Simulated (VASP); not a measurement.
InAs, 2 atoms in the cell. It takes space group F-43m (No. 216, cubic). The conventional cell has a = 6.058 Å, b = 6.058 Å, c = 6.058 Å, α = 90.00°, β = 90.00°, γ = 90.00°. In (site symmetry -43m) has 4 As at 2.62 Å within 3.5 Å. Within 3.5 Å of As (site symmetry -43m) lie 4 In at 2.62 Å. 

* Program: VASP 6.6.1
* Task: single point
* Functional: PBE
* Potentials or basis: VASP PAW PBE potentials, release 64 (In_d, As)
* Cutoff: 500 eV
* k mesh: 6 × 6 × 6
* Occupations: gaussian, width 0.1 eV
* Spin: no spin polarisation
* Dipole correction: no
* Further INCAR settings: ALGO = Normal; EDIFF = 1e-06; NBANDS = 16

Potentials or basis: VASP PAW PBE potentials, release 64 (In_d, As).

Launch:

```console
$ cat potpaw_PBE.64/In_d/POTCAR potpaw_PBE.64/As/POTCAR > POTCAR
$ mpirun -np 1 vasp_std > vasp.out
```

Hardware: 1 thread of Intel Xeon 8481C (shared host).

Question: How long does it take, and how much memory?

Answer: Wall time 8.7 s on 1 thread of Intel Xeon 8481C (shared host), peak memory 0.18 GiB. Counts: scf iterations 12, k points 16.
